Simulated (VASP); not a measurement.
# MoS2 in VASP: further runs, part 2 of 2

VASP 6.6.1. The steps go on from the part before.

### 3 Single point, PBE

Contents of INCAR:

```
PREC = Accurate ; ENCUT = 400
EDIFF = 1E-6 ; ISMEAR = -1
SIGMA = 0.02 ; LREAL = False
LASPH = True ; NELM = 120
ALGO = Normal ; ISIF = 2
LWAVE = False ; LCHARG = False
LDIPOL = True ; IDIPOL = 3
DIPOL = 0.5 0.5 0.299 ; GGA = PE
NBANDS = 20 ; GGA_COMPAT = False
NELMDL = -8
```

Contents of KPOINTS:

```
regular mesh
0
Gamma
  9 9 1
```

Contents of POSCAR:

```
MoS2
1.0
    3.2137650255      0.0000000000      0.0000000000
   -1.6068825128      2.7832021538      0.0000000000
    0.0000000000      0.0000000000     30.1028110312
Mo S
1 2
Direct
    0.0000000000      0.0000000000      0.2989754010
    0.3333333333      0.6666666667      0.3506585533
    0.6666666667      0.3333333333      0.2472922487
```

Potentials or basis: VASP PAW PBE potentials, release 64 (Mo_sv, S).

On the command line:

```sh
cat potpaw_PBE.64/Mo_sv/POTCAR potpaw_PBE.64/S/POTCAR > POTCAR
mpirun -np 1 vasp_std > vasp.out
```

OUTCAR:

```text
PREC = Accurate
   ENCUT = 400
   EDIFF = 1E-6
   ISMEAR = -1
   LREAL = False
   LASPH = True
   NELM = 120
   ISIF = 2
   GGA = PE
   NELMDL = -8

 ion  position               nearest neighbor table
   1  0.000  0.000  0.299-   2 2.42   3 2.42   2 2.42   3 2.42   3 2.42   2 2.42
   2  0.333  0.667  0.351-   1 2.42   1 2.42   1 2.42
   3  0.667  0.333  0.247-   1 2.42   1 2.42   1 2.42

  LATTYP: Found a hexagonal cell.
 ALAT       =     3.2137650255
 C/A-ratio  =     9.3668363407

  Lattice vectors:

 A1 = (   3.2137650255,   0.0000000000,   0.0000000000)
 A2 = (  -1.6068825128,   2.7832021538,   0.0000000000)
 A3 = (   0.0000000000,   0.0000000000,  30.1028110312)

Analysis of symmetry for initial positions (statically):
=====================================================================
 Subroutine PRICEL returns:
 Original cell was already a primitive cell.

 Routine SETGRP: Setting up the symmetry group for a
 hexagonal supercell.

 Subroutine GETGRP returns: Found 12 space group operations
 (whereof  6 operations were pure point group operations)
 out of a pool of 24 trial point group operations.

The static configuration has the point symmetry C_3v.
 The point group associated with its full space group is D_3d.

Analysis of symmetry for dynamics (positions and initial velocities):
=====================================================================
 Subroutine PRICEL returns:
 Original cell was already a primitive cell.

 Routine SETGRP: Setting up the symmetry group for a
 hexagonal supercell.

 Subroutine GETGRP returns: Found 12 space group operations
 (whereof  6 operations were pure point group operations)
 out of a pool of 24 trial point group operations.

The dynamic configuration has the point symmetry C_3v.
 The point group associated with its full space group is D_3d.

 Subroutine INISYM returns: Found 12 space group operations
 (whereof  6 operations are pure point group operations),
 and found     1 'primitive' translations

----------------------------------------------------------------------------------------

                                     Primitive cell

  volume of cell :     269.2563

  direct lattice vectors                    reciprocal lattice vectors
     3.213765025  0.000000000  0.000000000     0.311161517  0.179649186  0.000000000
    -1.606882513  2.783202154  0.000000000     0.000000000  0.359298371  0.000000000
     0.000000000  0.000000000 30.102811031     0.000000000  0.000000000  0.033219489

  length of vectors
     3.213765025  3.213765025 30.102811031     0.359298371  0.359298371  0.033219489

  position of ions in fractional coordinates (direct lattice)
     0.000000000  0.000000000  0.298975401
     0.333333333  0.666666667  0.350658553
     0.666666667  0.333333333  0.247292249

  ion indices of the primitive-cell ions
   primitive index   ion index
                 1           1
                 2           2
                 3           3

----------------------------------------------------------------------------------------

 KPOINTS: regular mesh

Automatic generation of k-mesh.
 Grid dimensions read from file:
[... 27 lines left out ...]
  0.111111  0.111111  0.000000      6.000000
  0.222222  0.111111  0.000000     12.000000
  0.333333  0.111111  0.000000     12.000000
  0.444444  0.111111  0.000000      6.000000
  0.222222  0.222222  0.000000      6.000000
  0.333333  0.222222  0.000000     12.000000
  0.333333  0.333333  0.000000      2.000000
   k-points           NKPTS =     12   k-points in BZ     NKDIM =     12   number of bands    NBANDS=     20
   number of dos      NEDOS =    301   number of ions     NIONS =      3
   total plane-waves  NPLWV = 112896
   dimension x,y,z NGX =    24 NGY =   24 NGZ =  196
   dimension x,y,z NGXF=    48 NGYF=   48 NGZF=  392
   ions per type =               1   2
   NGX,Y,Z   is equivalent  to a cutoff of  12.42, 12.42, 10.82 a.u.
   NGXF,Y,Z  is equivalent  to a cutoff of  24.83, 24.83, 21.65 a.u.
 SYSTEM =  unknown system
   PREC   = accura    normal or accurate (medium, high low for compatibility)
   ISTART =      0    job   : 0-new  1-cont  2-samecut
   ICHARG =      2    charge: 1-file 2-atom 10-const
   ISPIN  =      1    spin polarized calculation?
   LNONCOLLINEAR =      F non collinear calculations
   LSORBIT =      F    spin-orbit coupling
   LASPH  =      T    aspherical Exc in radial PAW
   ENCUT  =  400.0 eV  29.40 Ry    5.42 a.u.   5.24  5.24 49.09*2*pi/ulx,y,z
   NELM   =    120;   NELMIN=  2; NELMDL= -8     # of ELM steps
   EDIFF  = 0.1E-05   stopping-criterion for ELM
   LREAL  =      F    real-space projection
   EDIFFG = 0.1E-04   stopping-criterion for IOM
   NSW    =      0    number of steps for IOM
   IBRION =     -1    ionic relax: 0-MD 1-quasi-New 2-CG
   NFREE  =      0    steps in history (QN), initial steepest desc. (CG)
   ISIF   =      2    stress and relaxation
   ISYM   =      2    0-nonsym 1-usesym 2-fastsym
   POTIM  = 0.5000    time-step for ionic-motion
   TEBEG  =    0.0;   TEEND  =   0.0 temperature during run
   PSTRESS=    0.0 pullay stress
   NELECT =      26.0000    total number of electrons
   NUPDOWN=      -1.0000    fix difference up-down
   EMIN   =  10.00;   EMAX   =-10.00  energy-range for DOS
   EFERMI =   0.00;   METHOD = LEGACY
   ISMEAR =    -1;   SIGMA  =   0.02  broadening in eV -4-tet -1-fermi 0-gaus
   EFERMI_NEDOS =   21; number of points for ismear=-14 and -15
   IALGO  =     38    algorithm
   IMIX   =      4    mixing-type and parameters
     AMIX     =   0.40;   BMIX     =  1.00
     AMIX_MAG =   1.60;   BMIX_MAG =  1.00
  volume/ion in A,a.u.               =      89.75       605.68
  Fermi-wavevector in a.u.,A,eV,Ry     =   0.751065  1.419306  7.675020  0.564098
  Thomas-Fermi vector in A             =   1.847960
   LORBIT       =      0    0 simple, 1 ext, 2 COOP (PROOUT), +10 PAW based schemes
   GGA     = PE    functional components
   LHFCALC =     F    Hartree Fock is set to
   AEXX    =    0.0000 exact exchange contribution
   IVDW    =     0    specifies the selected vdW correction
   LEPSILON=     F    determine dielectric tensor
   LRPA    =     F    only Hartree local field effects (RPA)
 non-spin polarized calculation
  energy-cutoff  :      400.00
  volume of cell :      269.26
 maximum number of plane-waves:      4925
 NGX is ok and might be reduce to    24
   NGX = 11   NGY = 11   NGZ = 99

 dipolmoment           0.000000      0.000000     -0.000004 electrons x Angstroem

 number of electron      26.0000002 magnetization

 dipolmoment           0.000000      0.000000      0.000000 electrons x Angstroem

 Free energy of the ion-electron system (eV)
  ---------------------------------------------------
  ext. energy  EPLUGINS =         0.00000000
  ---------------------------------------------------
  free energy    TOTEN  =       -21.00975684 eV

  energy without entropy =      -21.00972721  energy(sigma->0) =      -21.00974203

 E-fermi :  -2.5897     XC(G=0):  -2.5377

 val. band max:       -2.7543015450   @ k =   0.3333   0.2222   0.0000
 cond. band min:      -2.4298890563   @ k =   0.1111   0.0000   0.0000
 fundamental gap:      0.3244124887
 Fermi energy:        -2.5896868847

 k-point     1 :       0.0000    0.0000    0.0000
  band No.  band energies     occupation
      1     -64.3567      2.00000
      2     -38.3824      2.00000
      3     -38.3617      2.00000
      4     -38.3617      2.00000
      5     -17.3275      2.00000
      6     -16.1410      2.00000
[... 265 lines left out ...]
     19       5.6683      0.00000
     20       5.6683      0.00000

------------------------ aborting loop because EDIFF is reached ----------------------------------------

 vacuum level on the upper side and lower side of the slab       (xc-potential included)        -0.008        -0.008

  FORCE on cell =-STRESS in cart. coord.  units (eV):
  Direction    XX          YY          ZZ          XY          YZ          ZX
  --------------------------------------------------------------------------------------
  -------------------------------------------------------------------------------------
  Total       -0.1240693     -0.1240693      0.6898329      0.0000000      0.0000000      0.0000000
  in kB       -0.7382592     -0.7382592      4.1047674      0.0000000      0.0000000      0.0000000
  external PRESSURE =       0.8760830 kB  Pullay stress =       0.0000000 kB

 VOLUME and BASIS-vectors are now :
 -----------------------------------------------------------------------------
  energy-cutoff  :      400.00
  volume of cell :      269.26
      direct lattice vectors                 reciprocal lattice vectors
     3.213765025  0.000000000  0.000000000     0.311161517  0.179649186  0.000000000
    -1.606882513  2.783202154  0.000000000     0.000000000  0.359298371  0.000000000
     0.000000000  0.000000000 30.102811031     0.000000000  0.000000000  0.033219489

 POSITION                                       TOTAL-FORCE (eV/Angst)
 -----------------------------------------------------------------------------------
      0.00000      0.00000      9.00000        -0.000000     -0.000000     -0.000000
     -0.00000      1.85547     10.55581         0.000000      0.000000      0.260963
      1.60688      0.92773      7.44419         0.000000      0.000000     -0.260963
 -----------------------------------------------------------------------------------
    total drift:                               -0.000000     -0.000000      0.000025

  FREE ENERGIE OF THE ION-ELECTRON SYSTEM (eV)
  ---------------------------------------------------
  free  energy   TOTEN  =       -21.0097568449 eV

  energy  without entropy=      -21.0097272103  energy(sigma->0) =      -21.00974203

 vacuum level on the upper side and lower side of the slab         2.540         2.540
```

OSZICAR:

```text
N       E                     dE             d eps       ncg     rms          rms(c)
DAV:   1     0.129775758711E+03    0.12978E+03   -0.11597E+04   672   0.787E+02
DAV:   2    -0.112919559653E+02   -0.14107E+03   -0.13791E+03   668   0.193E+02
DAV:   3    -0.224750560814E+02   -0.11183E+02   -0.11083E+02   648   0.497E+01
[... 19 lines left out ...]
DAV:  23    -0.210097472268E+02   -0.65136E-05   -0.15479E-07   448   0.147E-03    0.532E-04
DAV:  24    -0.210097533134E+02   -0.60866E-05   -0.19648E-07   404   0.119E-03    0.522E-04
DAV:  25    -0.210097554096E+02   -0.20963E-05   -0.35577E-08   408   0.650E-04    0.133E-04
DAV:  26    -0.210097565645E+02   -0.11549E-05   -0.23688E-08   384   0.425E-04    0.276E-04
DAV:  27    -0.210097568449E+02   -0.28046E-06   -0.23267E-09   356   0.219E-04
   1 F= -.21009757E+02 E0= -.21009742E+02  d E =-.296346E-04
```

stdout:

```text
POSCAR found type information on POSCAR MoS
 POSCAR found :  2 types and       3 ions
 scaLAPACK will be used
 LDA part: xc-table for (Slater+PW92), standard interpolation
 POSCAR, INCAR and KPOINTS ok, starting setup
 FFT: planning ... GRIDC
 FFT: planning ... GRID_SOFT
 FFT: planning ... GRID
 WAVECAR not read
 entering main loop
```

It took 2.8 min on 1 thread of Intel Xeon 8259CL, shared host; peak memory 0.33 GiB.

Results:

| Quantity | Value |
| --- | --- |
| Free energy | -21.0098 eV |
| Largest force | 0.261 eV/Å |
| Band gap on the k mesh | zero (bands 13 and 14 overlap by 0.88 eV) |

Forces in eV/Å, atoms in the order of the input:
```
Mo   0.000  0.000  0.000
S    0.000  0.000  0.261
S    0.000  0.000 -0.261
```

### 4 Single point, r2SCAN

POSCAR is that of step 3.

Contents of INCAR.step1:

```
PREC = Accurate ; ENCUT = 440
ISMEAR = -1 ; SIGMA = 0.02
LREAL = False ; LASPH = True
NELM = 120 ; LDIPOL = True
IDIPOL = 3 ; DIPOL = 0.5 0.5 0.299
NBANDS = 20 ; GGA = PE
ALGO = Normal ; EDIFF = 1E-5
LWAVE = True ; LCHARG = False
GGA_COMPAT = False ; NELMDL = -8
```

Contents of INCAR.step2:

```
PREC = Accurate ; ENCUT = 440
EDIFF = 1E-6 ; ISMEAR = -1
SIGMA = 0.02 ; LREAL = False
LASPH = True ; NELM = 120
ALGO = Normal ; ISIF = 2
LWAVE = False ; LCHARG = True
LDIPOL = True ; IDIPOL = 3
DIPOL = 0.5 0.5 0.299 ; METAGGA = R2SCAN
LMIXTAU = True ; LELF = True
LVHAR = True ; LVACPOTAV = True
NBANDS = 20 ; ISTART = 1
GGA_COMPAT = False
```

Contents of KPOINTS:

```
Automatic mesh
0
Gamma
  9 9 1
```

Potentials or basis: VASP PAW PBE potentials, release 64 (Mo_sv, S).

On the command line:

```sh
cat potpaw_PBE.64/Mo_sv/POTCAR potpaw_PBE.64/S/POTCAR > POTCAR
cp INCAR.step1 INCAR
mpirun -np 1 vasp_std > vasp.out
cp INCAR.step2 INCAR
mpirun -np 1 vasp_std > vasp.out
```

OUTCAR:

```text
PREC = Accurate
   ENCUT = 440
   EDIFF = 1E-6
   ISMEAR = -1
   LREAL = False
   LASPH = True
   NELM = 120
   ISIF = 2
   METAGGA = R2SCAN
   ISTART = 1

 ion  position               nearest neighbor table
   1  0.000  0.000  0.299-   2 2.42   3 2.42   2 2.42   3 2.42   3 2.42   2 2.42
   2  0.333  0.667  0.351-   1 2.42   1 2.42   1 2.42
   3  0.667  0.333  0.247-   1 2.42   1 2.42   1 2.42

  LATTYP: Found a hexagonal cell.
 ALAT       =     3.2137650255
 C/A-ratio  =     9.3668363407

  Lattice vectors:

 A1 = (   3.2137650255,   0.0000000000,   0.0000000000)
 A2 = (  -1.6068825128,   2.7832021538,   0.0000000000)
 A3 = (   0.0000000000,   0.0000000000,  30.1028110312)

Analysis of symmetry for initial positions (statically):
=====================================================================
 Subroutine PRICEL returns:
 Original cell was already a primitive cell.

 Routine SETGRP: Setting up the symmetry group for a
 hexagonal supercell.

 Subroutine GETGRP returns: Found 12 space group operations
 (whereof  6 operations were pure point group operations)
 out of a pool of 24 trial point group operations.

The static configuration has the point symmetry C_3v.
 The point group associated with its full space group is D_3d.

Analysis of symmetry for dynamics (positions and initial velocities):
=====================================================================
 Subroutine PRICEL returns:
 Original cell was already a primitive cell.

 Routine SETGRP: Setting up the symmetry group for a
 hexagonal supercell.

 Subroutine GETGRP returns: Found 12 space group operations
 (whereof  6 operations were pure point group operations)
 out of a pool of 24 trial point group operations.

The dynamic configuration has the point symmetry C_3v.
 The point group associated with its full space group is D_3d.

 Subroutine INISYM returns: Found 12 space group operations
[... 108 lines left out ...]
  Fermi-wavevector in a.u.,A,eV,Ry     =   0.751065  1.419306  7.675020  0.564098
  Thomas-Fermi vector in A             =   1.847960
   LORBIT       =      0    0 simple, 1 ext, 2 COOP (PROOUT), +10 PAW based schemes
   METAGGA = R2SCAN    functional components
   LHFCALC =     F    Hartree Fock is set to
   AEXX    =    0.0000 exact exchange contribution
   IVDW    =     0    specifies the selected vdW correction
   LEPSILON=     F    determine dielectric tensor
   LRPA    =     F    only Hartree local field effects (RPA)
 non-spin polarized calculation
  energy-cutoff  :      440.00
  volume of cell :      269.26
 maximum number of plane-waves:      5725
 NGX is ok and might be reduce to    24
   NGX = 11   NGY = 11   NGZ =103

 dipolmoment           0.000000      0.000000      0.000000 electrons x Angstroem

 number of electron      26.0000000 magnetization

 dipolmoment           0.000000      0.000000     -0.000000 electrons x Angstroem

 Free energy of the ion-electron system (eV)
  ---------------------------------------------------
  ext. energy  EPLUGINS =         0.00000000
  ---------------------------------------------------
  free energy    TOTEN  =       -44.09999506 eV

  energy without entropy =      -44.09996837  energy(sigma->0) =      -44.09998172

 E-fermi :  -2.7160     XC(G=0):  -2.5356

 val. band max:       -2.8824731943   @ k =   0.3333   0.2222   0.0000
 cond. band min:      -2.5598017385   @ k =   0.1111   0.0000   0.0000
 fundamental gap:      0.3226714558
 Fermi energy:        -2.7159553972

 k-point     1 :       0.0000    0.0000    0.0000
  band No.  band energies     occupation
      1     -66.4983      2.00000
      2     -39.7974      2.00000
      3     -39.7663      2.00000
      4     -39.7663      2.00000
      5     -18.2034      2.00000
      6     -16.9576      2.00000
[... 265 lines left out ...]
     19       6.0465      0.00000
     20       6.0465      0.00000

------------------------ aborting loop because EDIFF is reached ----------------------------------------

 vacuum level on the upper side and lower side of the slab       (xc-potential included)        -0.022        -0.022

  FORCE on cell =-STRESS in cart. coord.  units (eV):
  Direction    XX          YY          ZZ          XY          YZ          ZX
  --------------------------------------------------------------------------------------
  -------------------------------------------------------------------------------------
  Total       -0.1174780     -0.1174780      0.0158224      0.0000000      0.0000000      0.0000000
  in kB       -0.6990387     -0.6990387      0.0941494      0.0000000      0.0000000      0.0000000
  external PRESSURE =      -0.4346426 kB  Pullay stress =       0.0000000 kB

 VOLUME and BASIS-vectors are now :
 -----------------------------------------------------------------------------
  energy-cutoff  :      440.00
  volume of cell :      269.26
      direct lattice vectors                 reciprocal lattice vectors
     3.213765025  0.000000000  0.000000000     0.311161517  0.179649186  0.000000000
    -1.606882513  2.783202154  0.000000000     0.000000000  0.359298371  0.000000000
     0.000000000  0.000000000 30.102811031     0.000000000  0.000000000  0.033219489

 POSITION                                       TOTAL-FORCE (eV/Angst)
 -----------------------------------------------------------------------------------
      0.00000      0.00000      9.00000         0.000000      0.000000     -0.000000
     -0.00000      1.85547     10.55581        -0.000000     -0.000000      0.021676
      1.60688      0.92773      7.44419         0.000000      0.000000     -0.021676
 -----------------------------------------------------------------------------------
    total drift:                               -0.000001     -0.000000     -0.000120

  FREE ENERGIE OF THE ION-ELECTRON SYSTEM (eV)
  ---------------------------------------------------
  free  energy   TOTEN  =       -44.0999950632 eV

  energy  without entropy=      -44.0999683688  energy(sigma->0) =      -44.09998172

 vacuum level on the upper side and lower side of the slab         2.565         2.565
```

OUTCAR.step1:

```text
PREC = Accurate
   ENCUT = 440
   ISMEAR = -1
   LREAL = False
   LASPH = True
   NELM = 120
   GGA = PE
   EDIFF = 1E-5
   NELMDL = -8
[... 492 lines left out ...]
     -0.00000      1.85547     10.55581         0.000000     -0.000000      0.258638
      1.60688      0.92773      7.44419        -0.000000      0.000000     -0.258638
 -----------------------------------------------------------------------------------
    total drift:                                0.000000     -0.000000      0.000170

  FREE ENERGIE OF THE ION-ELECTRON SYSTEM (eV)
  ---------------------------------------------------
  free  energy   TOTEN  =       -21.0116892708 eV

  energy  without entropy=      -21.0116596784  energy(sigma->0) =      -21.01167447

 vacuum level on the upper side and lower side of the slab         2.542         2.542
```

Run time: 12 min. Hardware: 1 thread of Intel Xeon 8259CL, shared host; peak memory 0.4 GiB.

Results:

```yaml
Free_energy: -44.1000 eV
Largest_force: 0.022 eV/Å
Band_gap_on_the_k_mesh: zero (bands 13 and 14 overlap by 1.02 eV)
Work_function_of_the_upper_face: 5.28 eV
Work_function_of_the_lower_face: 5.28 eV
```

Forces on the atoms (eV/Å):
```
Mo   0.000  0.000  0.000
S    0.000  0.000  0.022
S    0.000  0.000 -0.022
```

Caveat: the PAW data sets were made with another functional, which shifts forces and pressure a little.
